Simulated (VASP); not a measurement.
# Sc (P6_3/mmc) in VASP: single point with PBE

Aim: the single point of Sc with PBE.

Program: VASP 6.6.1. These are calculated values, not measurements. Logs are shortened: lines on timing, memory, paths and dates and some standing lists are left out, and cuts for length are marked.

### Step 1. The cell of the first run

The structure is hexagonal, space group P6_3/mmc (No. 194). The conventional cell has a = 3.335 Å, b = 3.335 Å, c = 5.310 Å, α = 90.00°, β = 90.00°, γ = 120.00°. Sc (site symmetry -6m2) has 12 Sc at 3.28 to 3.34 Å within 4.3 Å.

### Step 2. Single point, PBE

INCAR

```
PREC = Accurate ; ENCUT = 500
EDIFF = 1E-6 ; ISMEAR = -1
SIGMA = 0.1 ; LREAL = F
LASPH = T ; NELM = 120
ALGO = Normal ; ISIF = 2
LWAVE = F ; LCHARG = F
GGA = PE ; NBANDS = 18
GGA_COMPAT = F
```

KPOINTS

```
Automatic mesh
0
Gamma
  12 12 7
```

POSCAR

```
Sc
1.0
    1.6677124468      2.8885626902      0.0000000000
   -1.6677124468      2.8885626902      0.0000000000
    0.0000000000      0.0000000000      5.3103940000
Sc
2
Direct
    0.3333333333      0.3333333333      0.2500000000
    0.6666666667      0.6666666667      0.7500000000
```

Potentials or basis: VASP PAW PBE potentials, release 64 (Sc_sv).

Run with:

```
cat potpaw_PBE.64/Sc_sv/POTCAR > POTCAR
mpirun -np 1 vasp_std > vasp.out
```

OUTCAR:

```text
PREC = Accurate
   ENCUT = 500
   EDIFF = 1E-6
   ISMEAR = -1
   LREAL = F
   LASPH = T
   NELM = 120
   ISIF = 2
   GGA = PE

 ion  position               nearest neighbor table
   1  0.333  0.333  0.250-   2 3.28   2 3.28   2 3.28   2 3.28   2 3.28   2 3.28
   2  0.667  0.667  0.750-   1 3.28   1 3.28   1 3.28   1 3.28   1 3.28   1 3.28

  LATTYP: Found a hexagonal cell.
 ALAT       =     3.3354248935
 C/A-ratio  =     1.5921191961

  Lattice vectors:

 A1 = (   1.6677124468,  -2.8885626902,   0.0000000000)
 A2 = (   1.6677124468,   2.8885626902,   0.0000000000)
 A3 = (   0.0000000000,   0.0000000000,   5.3103940000)

Analysis of symmetry for initial positions (statically):
=====================================================================
 Subroutine PRICEL returns:
 Original cell was already a primitive cell.

 Routine SETGRP: Setting up the symmetry group for a
 hexagonal supercell.

 Subroutine GETGRP returns: Found 24 space group operations
 (whereof 12 operations were pure point group operations)
 out of a pool of 24 trial point group operations.

The static configuration has the point symmetry D_3d.
 The point group associated with its full space group is D_6h.

Analysis of symmetry for dynamics (positions and initial velocities):
=====================================================================
 Subroutine PRICEL returns:
 Original cell was already a primitive cell.

 Routine SETGRP: Setting up the symmetry group for a
 hexagonal supercell.

 Subroutine GETGRP returns: Found 24 space group operations
 (whereof 12 operations were pure point group operations)
 out of a pool of 24 trial point group operations.

The dynamic configuration has the point symmetry D_3d.
 The point group associated with its full space group is D_6h.

 Subroutine INISYM returns: Found 24 space group operations
 (whereof 12 operations are pure point group operations),
 and found     1 'primitive' translations

----------------------------------------------------------------------------------------

                                     Primitive cell

  volume of cell :      51.1634

  direct lattice vectors                    reciprocal lattice vectors
     1.667712447  2.888562690  0.000000000     0.299811878  0.173096468  0.000000000
    -1.667712447  2.888562690  0.000000000    -0.299811878  0.173096468  0.000000000
     0.000000000  0.000000000  5.310394000     0.000000000  0.000000000  0.188309945

  length of vectors
[... 81 lines left out ...]
   NELM   =    120;   NELMIN=  2; NELMDL= -5     # of ELM steps
   EDIFF  = 0.1E-05   stopping-criterion for ELM
   LREAL  =      F    real-space projection
   EDIFFG = 0.1E-04   stopping-criterion for IOM
   NSW    =      0    number of steps for IOM
   IBRION =     -1    ionic relax: 0-MD 1-quasi-New 2-CG
   NFREE  =      0    steps in history (QN), initial steepest desc. (CG)
   ISIF   =      2    stress and relaxation
   ISYM   =      2    0-nonsym 1-usesym 2-fastsym
   POTIM  = 0.5000    time-step for ionic-motion
   TEBEG  =    0.0;   TEEND  =   0.0 temperature during run
   PSTRESS=    0.0 pullay stress
   NELECT =      22.0000    total number of electrons
   NUPDOWN=      -1.0000    fix difference up-down
   EMIN   =  10.00;   EMAX   =-10.00  energy-range for DOS
   EFERMI =   0.00;   METHOD = LEGACY
   ISMEAR =    -1;   SIGMA  =   0.10  broadening in eV -4-tet -1-fermi 0-gaus
   EFERMI_NEDOS =   21; number of points for ismear=-14 and -15
   IALGO  =     38    algorithm
   IMIX   =      4    mixing-type and parameters
     AMIX     =   0.40;   BMIX     =  1.00
     AMIX_MAG =   1.60;   BMIX_MAG =  1.00
  volume/ion in A,a.u.               =      25.58       172.63
  Fermi-wavevector in a.u.,A,eV,Ry     =   1.235651  2.335042 20.773829  1.526833
  Thomas-Fermi vector in A             =   2.370292
   LORBIT       =      0    0 simple, 1 ext, 2 COOP (PROOUT), +10 PAW based schemes
   GGA     = PE    functional components
   LHFCALC =     F    Hartree Fock is set to
   AEXX    =    0.0000 exact exchange contribution
   IVDW    =     0    specifies the selected vdW correction
   LEPSILON=     F    determine dielectric tensor
   LRPA    =     F    only Hartree local field effects (RPA)
 non-spin polarized calculation
  energy-cutoff  :      500.00
  volume of cell :       51.16
 maximum number of plane-waves:      1323
   NGX = 13   NGY = 13   NGZ = 19

 number of electron      22.0000010 magnetization

 Free energy of the ion-electron system (eV)
  ---------------------------------------------------
  ext. energy  EPLUGINS =         0.00000000
  ---------------------------------------------------
  free energy    TOTEN  =       -12.55312798 eV

  energy without entropy =      -12.42180296  energy(sigma->0) =      -12.48746547

 E-fermi :   3.4714     XC(G=0):  -9.7297

 val. band max:        3.4694431495   @ k =   0.4167   0.0000   0.2857
 cond. band min:       3.4772719248   @ k =   0.5000   0.0833   0.4286
 fundamental gap:      0.0078287753
 Fermi energy:         3.4714185008

 k-point     1 :       0.0000    0.0000    0.0000
  band No.  band energies     occupation
      1     -46.0460      2.00000
      2     -45.9905      2.00000
      3     -24.8375      2.00000
      4     -24.5353      2.00000
      5     -24.5353      2.00000
      6     -24.4826      2.00000
[... 481 lines left out ...]
      5     -24.6677      2.00000
      6     -24.5882      2.00000
[... 10 lines left out ...]
     17       6.4857      0.00000
     18       6.5979      0.00000

 [... further k-points ...]

------------------------ aborting loop because EDIFF is reached ----------------------------------------

  FORCE on cell =-STRESS in cart. coord.  units (eV):
  Direction    XX          YY          ZZ          XY          YZ          ZX
  --------------------------------------------------------------------------------------
  -------------------------------------------------------------------------------------
  Total       -0.4154765     -0.4154765     -0.7869825     -0.0000000      0.0000000      0.0000000
  in kB      -13.0105997    -13.0105997    -24.6442708     -0.0000000      0.0000000      0.0000000
  external PRESSURE =     -16.8884901 kB  Pullay stress =       0.0000000 kB

 VOLUME and BASIS-vectors are now :
 -----------------------------------------------------------------------------
  energy-cutoff  :      500.00
  volume of cell :       51.16
      direct lattice vectors                 reciprocal lattice vectors
     1.667712447  2.888562690  0.000000000     0.299811878  0.173096468  0.000000000
    -1.667712447  2.888562690  0.000000000    -0.299811878  0.173096468  0.000000000
     0.000000000  0.000000000  5.310394000     0.000000000  0.000000000  0.188309945

 POSITION                                       TOTAL-FORCE (eV/Angst)
 -----------------------------------------------------------------------------------
      0.00000      1.92571      1.32760         0.000000     -0.000000     -0.000000
      0.00000      3.85142      3.98280         0.000000      0.000000      0.000000
 -----------------------------------------------------------------------------------
    total drift:                                0.000000     -0.000000     -0.000000

  FREE ENERGIE OF THE ION-ELECTRON SYSTEM (eV)
  ---------------------------------------------------
  free  energy   TOTEN  =       -12.5531279848 eV

  energy  without entropy=      -12.4218029578  energy(sigma->0) =      -12.48746547
```

OSZICAR:

```text
N       E                     dE             d eps       ncg     rms          rms(c)
DAV:   1     0.352085739972E+03    0.35209E+03   -0.10771E+04  2744   0.125E+03
DAV:   2     0.601490384655E+01   -0.34607E+03   -0.33933E+03  3416   0.537E+02
DAV:   3    -0.136001375639E+02   -0.19615E+02   -0.18843E+02  4486   0.149E+02
DAV:   4    -0.140081126475E+02   -0.40798E+00   -0.40576E+00  4108   0.200E+01
DAV:   5    -0.140135806074E+02   -0.54680E-02   -0.54658E-02  4698   0.249E+00    0.735E+00
DAV:   6    -0.127226305447E+02    0.12910E+01   -0.30057E+00  3604   0.188E+01    0.218E+00
DAV:   7    -0.125650106231E+02    0.15762E+00   -0.73421E-01  3720   0.838E+00    0.903E-01
DAV:   8    -0.125552616424E+02    0.97490E-02   -0.38056E-02  3592   0.243E+00    0.280E-01
DAV:   9    -0.125531090511E+02    0.21526E-02   -0.11768E-02  3742   0.110E+00    0.221E-02
DAV:  10    -0.125531314348E+02   -0.22384E-04   -0.15681E-04  4296   0.169E-01    0.928E-03
DAV:  11    -0.125531254985E+02    0.59363E-05   -0.50154E-06  3840   0.241E-02    0.239E-03
DAV:  12    -0.125531280217E+02   -0.25232E-05   -0.50763E-07  2058   0.865E-03    0.105E-03
DAV:  13    -0.125531279848E+02    0.36980E-07   -0.10246E-07  1934   0.575E-03
   1 F= -.12553128E+02 E0= -.12487465E+02  d E =-.131325E+00
```

stdout:

```text
POSCAR found type information on POSCAR Sc
 POSCAR found :  1 types and       2 ions
 scaLAPACK will be used
 LDA part: xc-table for (Slater+PW92), standard interpolation
 POSCAR, INCAR and KPOINTS ok, starting setup
 FFT: planning ... GRIDC
 FFT: planning ... GRID_SOFT
 FFT: planning ... GRID
 WAVECAR not read
 entering main loop
```

It took 87 s on 1 thread of Intel Xeon 8481C, shared host; peak memory 0.19 GiB.

Results:

```yaml
Free_energy: -12.5531 eV
Pressure: -1.7 GPa
Band_gap_on_the_k_mesh: zero (bands 11 and 12 overlap by 1.15 eV)
```
